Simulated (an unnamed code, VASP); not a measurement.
Mo in VASP and in the unnamed code

The input POSCAR:

```
Mo
1.0
    3.1945898979      0.0000000000      0.0000000000
    0.0000000000      3.1945898979      0.0000000000
    0.0000000000      0.0000000000     25.7005772250
Mo
4
Direct
    0.5000000000      0.5000000000      0.5744422877
    0.0000000000      0.0000000000      0.6275465512
    0.5000000000      0.5000000000      0.6940925090
    0.0000000000      0.0000000000      0.7444105779
```

Contents of INCAR.step1:

```
ALGO = Normal
DIPOL = 0.5 0.5 0.660
EDIFF = 1E-5
ENCUT = 440
GGA = PE
GGA_COMPAT = False
IDIPOL = 3
ISMEAR = 1
LASPH = True
LCHARG = False
LDIPOL = True
LREAL = False
LWAVE = True
NBANDS = 36
NELM = 120
NELMDL = -8
PREC = Accurate
SIGMA = 0.1
```

The input INCAR.step2:

```
ALGO = Normal
BPARAM = 11.95
CPARAM = 0.0093
DIPOL = 0.5 0.5 0.660
EDIFF = 1E-6
ENCUT = 440
GGA_COMPAT = False
IDIPOL = 3
ISIF = 2
ISMEAR = 1
ISTART = 1
IVDW_NL = 2
LASPH = True
LCHARG = False
LDIPOL = True
LMIXTAU = True
LREAL = False
LUSE_VDW = True
LWAVE = False
METAGGA = R2SCAN
NBANDS = 36
NELM = 120
PREC = Accurate
SIGMA = 0.1
```

File KPOINTS:

```
k-points
0
Gamma
  12 12 1
```

Input for the unnamed code:

```yaml
crystal:
  lattice:
    - [3.1945898979, 0.0, 0.0]
    - [0.0, 3.1945898979, 0.0]
    - [0.0, 0.0, 25.700577225]
  atoms:
    - { symbol: Mo, position: [0.5, 0.5, 0.5744422877] }
    - { symbol: Mo, position: [0.0, 0.0, 0.6275465512] }
    - { symbol: Mo, position: [0.5, 0.5, 0.694092509] }
    - { symbol: Mo, position: [0.0, 0.0, 0.7444105779] }
basis:
  ecutwfc: 500
kpoints:
  mp_grid: { grid: [12, 12, 1] }
hamiltonian:
  xc: r2scan
  dispersion: rvv10
  pseudopotentials: { kind: paw, paw: { folder: soft_1 } }
scf:
  occupations: { method: methfessel_paxton, width: 0.1 }
  n_extra_bands: 7
  max_iter: 160
output:
  forces: true
  eigenvalues: true
  write_density: true
  write_potential: true
  elf: true
  volumetric_format: npy
efield:
  axis: 3
  dipole_correction: true
```

Alike in both runs: task single point; functional r2SCAN; dispersion rVV10; k mesh 12 × 12 × 1; occupations methfessel-paxton of order 1, width 0.1 eV; no spin polarisation.

|  | VASP | unnamed code |
| --- | --- | --- |
| version | VASP 6.6.1 | unnamed code |
| potentials or method | VASP PAW PBE potentials, release 64 (Mo_sv) | scalar-relativistic, plane waves, PAW |
| plane-wave cutoff (eV) | 440 | 500 |
| valence electrons in the cell | 56 | 56 |

The unnamed code gave:

| Item | Value |
| --- | --- |
| gap on the k mesh at the Fermi level (eV) | none |
| rms of the force components (eV/Å) | 0.345 |

Q: Which values does VASP return?

A: gap on the k mesh at the Fermi level (eV): none; rms of the force components (eV/Å): 0.327.

VASP's potentials were made for PBE, not for r2SCAN. Atom by atom the forces differ by 0.036 eV/Å (rms over components). A gap of «none» marks a metal or a gap that the smearing closes. The unnamed code's warnings: xc potential rough in thin density.

Cost of the runs:

- unnamed code: 58 s of wall time on 2 threads of an Intel Xeon Platinum 8259CL (Skylake/Cascade Lake), started by `dft run input.yaml --threads 2 --pin off --max-ram 5120MiB --backend cpu --events-out ev --progress --plain --runs-dir out`.

Each run was timed once on a shared host, so it is rough. A time includes anything else that the run computed. The unnamed code was a development build. These times show the scale of the cost.
